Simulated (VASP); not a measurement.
NbAs: electric field gradients with PBE

NbAs:

```
CELL_PARAMETERS angstrom
-1.72585 1.72585 5.84000
1.72585 -1.72585 5.84000
1.72585 1.72585 -5.84000
ATOMIC_POSITIONS crystal
Nb 0.75000 0.75000 0.00000
Nb 0.50000 0.00000 0.50000
As 0.16600 0.16600 0.00000
As 0.91600 0.41600 0.50000
```

```
Program                : VASP 6.6.1
Task                   : electric field gradients
Functional             : PBE
Potentials or basis    : VASP PAW PBE potentials, release 64 (Nb_sv, As)
Cutoff                 : 520 eV
k mesh                 : 15 × 15 × 15
Occupations            : fermi-dirac, width 0.08 eV
Spin                   : no spin polarisation
Dipole correction      : no
Further INCAR settings : ALGO = Normal; EDIFF = 1e-08; NBANDS = 26
```

The pressure is 3.3 GPa. The largest force is 0.296 eV/Å and the band gap on the k mesh is zero (bands 18 and 19 overlap by 0.03 eV). The largest electric field gradient by atom is Nb +14.5; As +24.4 V/Å².

Forces on the atoms (eV/Å):
```
Nb   0.000  0.000 -0.296
Nb   0.000  0.000 -0.296
As   0.000  0.000  0.296
As   0.000  0.000  0.296
```

Stress tensor (GPa, compression positive):
```
3.10 0.00 0.00
0.00 3.10 0.00
0.00 0.00 3.72
```

Levels at points of the mesh, in eV from the Fermi level:
```
           k point  band 16  band 17  band 18  band 19  band 20  band 21
(0.00, 0.00, 0.00)    -1.66    -1.37    -1.37     0.73     1.31     2.42
```

Electric field gradients, principal values (V/Å²):
| atom | least | middle | greatest (by size) |
| --- | --- | --- | --- |
| 1 Nb | -1.353 | -13.181 | 14.534 |
| 2 Nb | -1.353 | -13.181 | 14.534 |
| 3 As | -1.414 | -23.014 | 24.428 |
| 4 As | -1.414 | -23.014 | 24.428 |

Run time: 27 min on 1 thread of Intel(R) Xeon(R) 6975P-C (Granite Rapids), with other jobs on the host, peak memory 0.65 GiB.

Caveat: the cell stands under pressure; without QUAD_EFG the Cq values of the log hold for a quadrupole moment of 1 mb, not for the nuclei.
